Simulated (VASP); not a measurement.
# AlIn2N3 (Cmc2_1) in VASP: a series of runs

AlIn2N3 is run at these levels: PBEsol; tasks: single point, relaxation of shape and atoms at fixed volume.

Program: VASP 6.6.1. These are calculated values, not measurements. Logs are shortened: lines on timing, memory, paths and dates and some standing lists are left out, and cuts for length are marked.

### Step 1. The cell of the first run

It takes space group Cmc2_1 (No. 36, orthorhombic). The conventional cell has a = 10.187 Å, b = 5.863 Å, c = 5.445 Å, α = 90.00°, β = 90.00°, γ = 90.00°. Within 2.5 Å of Al (site symmetry m) lie 4 N at 1.89 to 1.91 Å. Within 2.9 Å of In (site symmetry 1) lie 4 N at 2.15 to 2.17 Å. N (site symmetry 1) has 1 Al at 1.89 Å and 3 In at 2.15 to 2.17 Å within 2.5 Å. Within 2.5 Å of N (site symmetry m) lie 2 Al at 1.90 to 1.91 Å and 2 In at 2.16 Å.

### Step 2. Single point, PBEsol

The input, INCAR:

```
ALGO = Normal
EDIFF = 1E-7
ENCUT = 520
GGA = PS
ISIF = 2
ISMEAR = 0
LASPH = True
LCHARG = False
LREAL = False
LWAVE = False
NBANDS = 56
NELM = 60
PREC = Accurate
SIGMA = 0.02
```

The input, KPOINTS:

```
k-points
0
Gamma
  6 6 6
```

The input, POSCAR:

```
AlIn2N3
1.0
    5.0935041006     -2.9313072999      0.0000000000
    5.0935041006      2.9313072999      0.0000000000
    0.0000000000      0.0000000000      5.4450163397
Al In N
2 4 6
Direct
    0.3407110227      0.6592889773      0.9892706513
    0.6592889773      0.3407110227      0.4892706513
    0.9884507749      0.3355278298      0.9872690535
    0.6644721702      0.0115492251      0.9872690535
    0.0115492251      0.6644721702      0.4872690535
    0.3355278298      0.9884507749      0.4872690535
    0.9705347956      0.3327672719      0.3848498718
    0.6672327281      0.0294652044      0.3848498718
    0.0294652044      0.6672327281      0.8848498718
    0.3327672719      0.9705347956      0.8848498718
    0.3671604714      0.6328395286      0.3384914981
    0.6328395286      0.3671604714      0.8384914981
```

Potentials or basis: VASP PAW PBE potentials, release 64 (Al, In_d, N).

On the command line:

```
$ cat potpaw_PBE.64/Al/POTCAR potpaw_PBE.64/In_d/POTCAR potpaw_PBE.64/N/POTCAR > POTCAR
$ mpirun -np 1 vasp_std > vasp.out
```

OUTCAR:

```text
EDIFF = 1E-7
   ENCUT = 520
   GGA = PS
   ISIF = 2
   ISMEAR = 0
   LASPH = True
   LREAL = False
   NELM = 60
   PREC = Accurate

 ion  position               nearest neighbor table
   1  0.341  0.659  0.989-   9 1.89  10 1.89  12 1.90  11 1.91   3 3.29   4 3.29   2 3.30   2 3.30
                             5 3.32   6 3.32   6 3.34   5 3.34   3 3.44   4 3.44   4 3.44   3 3.44
   2  0.659  0.341  0.489-   7 1.89   8 1.89  11 1.90  12 1.91   6 3.29   5 3.29   1 3.30   1 3.30
                             3 3.32   4 3.32   4 3.34   3 3.34   5 3.44   6 3.44   6 3.44   5 3.44
   3  0.988  0.336  0.987-   9 2.15  10 2.16  12 2.16   7 2.17   1 3.29   4 3.30   2 3.32   2 3.34
                             5 3.38   5 3.38   6 3.40   6 3.40   4 3.44   4 3.44   1 3.44   1 3.44
   4  0.664  0.012  0.987-  10 2.15   9 2.16  12 2.16   8 2.17   1 3.29   3 3.30   2 3.32   2 3.34
                             6 3.38   6 3.38   5 3.40   5 3.40   3 3.44   3 3.44   1 3.44   1 3.44
   5  0.012  0.664  0.487-   7 2.15   8 2.16  11 2.16   9 2.17   2 3.29   6 3.30   1 3.32   1 3.34
                             3 3.38   3 3.38   4 3.40   4 3.40   6 3.44   6 3.44   2 3.44   2 3.44
   6  0.336  0.988  0.487-   8 2.15   7 2.16  11 2.16  10 2.17   2 3.29   5 3.30   1 3.32   1 3.34
                             4 3.38   4 3.38   3 3.40   3 3.40   5 3.44   5 3.44   2 3.44   2 3.44
   7  0.971  0.333  0.385-   2 1.89   5 2.15   6 2.16   3 2.17
   8  0.667  0.029  0.385-   2 1.89   6 2.15   5 2.16   4 2.17
   9  0.029  0.667  0.885-   1 1.89   3 2.15   4 2.16   5 2.17
  10  0.333  0.971  0.885-   1 1.89   4 2.15   3 2.16   6 2.17
  11  0.367  0.633  0.338-   2 1.90   1 1.91   5 2.16   6 2.16
  12  0.633  0.367  0.838-   1 1.90   2 1.91   3 2.16   4 2.16

  LATTYP: Found a base centered orthorhombic cell.
 ALAT       =     5.8626145998
 B/A-ratio  =     1.7376220162
 C/A-ratio  =     0.9287692798

  Lattice vectors:

 A1 = (  -5.0935041006,  -2.9313072999,   0.0000000000)
 A2 = (   5.0935041006,  -2.9313072999,   0.0000000000)
 A3 = (   0.0000000000,   0.0000000000,   5.4450163397)

Analysis of symmetry for initial positions (statically):
=====================================================================
 Subroutine PRICEL returns:
 Original cell was already a primitive cell.

 Routine SETGRP: Setting up the symmetry group for a
 base centered orthorhombic supercell.

 Subroutine GETGRP returns: Found  4 space group operations
 (whereof  2 operations were pure point group operations)
 out of a pool of  8 trial point group operations.

The static configuration has the point symmetry C_1h.
 The point group associated with its full space group is C_2v.

Analysis of symmetry for dynamics (positions and initial velocities):
[... 144 lines left out ...]
   NUPDOWN=      -1.0000    fix difference up-down
   EMIN   =  10.00;   EMAX   =-10.00  energy-range for DOS
   EFERMI =   0.00;   METHOD = LEGACY
   ISMEAR =     0;   SIGMA  =   0.02  broadening in eV -4-tet -1-fermi 0-gaus
   EFERMI_NEDOS =   21; number of points for ismear=-14 and -15
   IALGO  =     38    algorithm
   IMIX   =      4    mixing-type and parameters
     AMIX     =   0.40;   BMIX     =  1.00
     AMIX_MAG =   1.60;   BMIX_MAG =  1.00
  volume/ion in A,a.u.               =      13.55        91.44
  Fermi-wavevector in a.u.,A,eV,Ry     =   1.334136  2.521151 24.217254  1.779918
  Thomas-Fermi vector in A             =   2.462940
   LORBIT       =      0    0 simple, 1 ext, 2 COOP (PROOUT), +10 PAW based schemes
   GGA     = PS    functional components
   LHFCALC =     F    Hartree Fock is set to
   AEXX    =    0.0000 exact exchange contribution
   IVDW    =     0    specifies the selected vdW correction
   LEPSILON=     F    determine dielectric tensor
   LRPA    =     F    only Hartree local field effects (RPA)
 non-spin polarized calculation
 Gauss-broadening in eV      SIGMA  =   0.02
  energy-cutoff  :      520.00
  volume of cell :      162.60
 maximum number of plane-waves:      4402
 NGX is ok and might be reduce to    48

 number of electron      87.9999988 magnetization

 Free energy of the ion-electron system (eV)
  ---------------------------------------------------
  ext. energy  EPLUGINS =         0.00000000
  ---------------------------------------------------
  free energy    TOTEN  =       -77.50482239 eV

  energy without entropy =      -77.50482239  energy(sigma->0) =      -77.50482239

 E-fermi :   6.4764     XC(G=0): -11.1100

 val. band max:        6.3499059657   @ k =   0.0000   0.0000   0.0000
 cond. band min:       7.3039856464   @ k =   0.0000   0.0000   0.0000
 fundamental gap:      0.9540796807
 Fermi energy:         6.4764324526

 k-point     1 :       0.0000    0.0000    0.0000
  band No.  band energies     occupation
      1      -8.3220      2.00000
      2      -8.1801      2.00000
      3      -7.9850      2.00000
      4      -7.9767      2.00000
      5      -7.8093      2.00000
      6      -7.6300      2.00000
[... 1405 lines left out ...]
     55      14.6411      0.00000
     56      14.9445      0.00000

 [... further k-points ...]
[... 5 lines left out ...]
  --------------------------------------------------------------------------------------
  -------------------------------------------------------------------------------------
  Total        0.1244062      0.1356887      0.1368662      0.0000000      0.0000000      0.0000000
  in kB        1.2258727      1.3370478      1.3486513      0.0000000      0.0000000      0.0000000
  external PRESSURE =       1.3038573 kB  Pullay stress =       0.0000000 kB

 VOLUME and BASIS-vectors are now :
 -----------------------------------------------------------------------------
  energy-cutoff  :      520.00
  volume of cell :      162.60
      direct lattice vectors                 reciprocal lattice vectors
     5.093504101 -2.931307300  0.000000000     0.098164248 -0.170572359  0.000000000
     5.093504101  2.931307300  0.000000000     0.098164248  0.170572359  0.000000000
     0.000000000  0.000000000  5.445016340     0.000000000  0.000000000  0.183654178

 POSITION                                       TOTAL-FORCE (eV/Angst)
 -----------------------------------------------------------------------------------
      5.09350      0.93385      5.38659         0.000000      0.002307      0.000706
      5.09350     -0.93385      2.66409         0.000000     -0.002307      0.000706
      6.74369     -1.91392      5.37570         0.001367     -0.000419     -0.003059
      3.44332     -1.91392      5.37570        -0.001367     -0.000419     -0.003059
      3.44332      1.91392      2.65319        -0.001367      0.000419     -0.003059
      6.74369      1.91392      2.65319         0.001367      0.000419     -0.003059
      6.63837     -1.86949      2.09551        -0.020348      0.012093      0.009996
      3.54863     -1.86949      2.09551         0.020348      0.012093      0.009996
      3.54863      1.86949      4.81802         0.020348     -0.012093      0.009996
      6.63837      1.86949      4.81802        -0.020348     -0.012093      0.009996
      5.09350      0.77879      1.84309         0.000000     -0.018989     -0.014581
      5.09350     -0.77879      4.56560         0.000000      0.018989     -0.014581
 -----------------------------------------------------------------------------------
    total drift:                               -0.000000     -0.000000      0.000006

  FREE ENERGIE OF THE ION-ELECTRON SYSTEM (eV)
  ---------------------------------------------------
  free  energy   TOTEN  =       -77.5048223936 eV

  energy  without entropy=      -77.5048223936  energy(sigma->0) =      -77.50482239
```

OSZICAR:

```text
N       E                     dE             d eps       ncg     rms          rms(c)
DAV:   1     0.107829349709E+04    0.10783E+04   -0.39690E+04  5912   0.204E+03
DAV:   2     0.135680576884E+03   -0.94261E+03   -0.89960E+03  5936   0.566E+02
DAV:   3    -0.720203163881E+02   -0.20770E+03   -0.20039E+03  6848   0.237E+02
DAV:   4    -0.906656074567E+02   -0.18645E+02   -0.18481E+02  8000   0.744E+01
DAV:   5    -0.910356142365E+02   -0.37001E+00   -0.36920E+00  7616   0.117E+01    0.236E+01
DAV:   6    -0.772847933927E+02    0.13751E+02   -0.47967E+01  9288   0.643E+01    0.198E+01
DAV:   7    -0.776879330814E+02   -0.40314E+00   -0.67866E+00  6648   0.125E+01    0.546E+00
DAV:   8    -0.775612545838E+02    0.12668E+00   -0.53447E-01  9224   0.522E+00    0.399E+00
DAV:   9    -0.775079112778E+02    0.53343E-01   -0.11124E-01  9568   0.387E+00    0.695E-01
DAV:  10    -0.775043723205E+02    0.35390E-02   -0.20213E-02  8816   0.146E+00    0.431E-01
DAV:  11    -0.775046136699E+02   -0.24135E-03   -0.54654E-03  9072   0.422E-01    0.289E-01
DAV:  12    -0.775047846493E+02   -0.17098E-03   -0.54015E-04  8776   0.143E-01    0.140E-01
DAV:  13    -0.775048207894E+02   -0.36140E-04   -0.10960E-04  8024   0.996E-02    0.392E-02
DAV:  14    -0.775048219374E+02   -0.11480E-05   -0.26105E-05  7456   0.272E-02    0.285E-02
DAV:  15    -0.775048225309E+02   -0.59349E-06   -0.72649E-06  8200   0.158E-02    0.554E-03
DAV:  16    -0.775048224138E+02    0.11716E-06   -0.12413E-06  7464   0.787E-03    0.412E-03
DAV:  17    -0.775048223936E+02    0.20145E-07   -0.37235E-07  6432   0.586E-03
   1 F= -.77504822E+02 E0= -.77504822E+02  d E =-.217023E-21
```

Run time: 16 min. Hardware: 1 thread of AMD EPYC (Zen 3), shared host; peak memory 0.5 GiB.

Results:

```yaml
Free_energy: -77.5048 eV
Pressure: 0.1 GPa
Largest_force: 0.026 eV/Å
Band_gap_on_the_k_mesh: 0.95 eV
```

Forces on the atoms (eV/Å):
```
Al   0.000  0.002  0.001
Al   0.000 -0.002  0.001
In   0.001  0.000 -0.003
In  -0.001  0.000 -0.003
In  -0.001  0.000 -0.003
In   0.001  0.000 -0.003
N   -0.020  0.012  0.010
N    0.020  0.012  0.010
N    0.020 -0.012  0.010
N   -0.020 -0.012  0.010
N    0.000 -0.019 -0.015
N    0.000  0.019 -0.015
```

Levels at points of the mesh, in eV from the valence-band top:
```csv
k point,band 41,band 42,band 43,band 44,band 45,band 46,band 47,band 48
"(0.00, 0.00, 0.00)",-0.63,-0.06,-0.02,0.00,0.95,3.54,4.90,5.21
"(0.50, 0.00, 0.00)",-0.78,-0.67,-0.65,-0.45,3.63,3.69,4.76,4.86
"(0.50, 0.50, 0.00)",-0.81,-0.76,-0.53,-0.41,3.62,3.73,4.35,5.23
"(0.00, 0.00, 0.50)",-0.34,-0.34,-0.26,-0.26,3.24,3.24,5.97,5.97
"(0.50, 0.00, 0.50)",-1.03,-1.03,-0.96,-0.96,3.95,3.95,4.48,4.48
"(0.50, 0.50, 0.50)",-1.07,-1.07,-0.78,-0.78,4.00,4.00,4.56,4.56
```

Caveat: the PAW data sets were made with another functional, which shifts forces and pressure a little; spin-orbit coupling is left out, which moves the levels of the heavy elements.

[end of part 1 of 3]
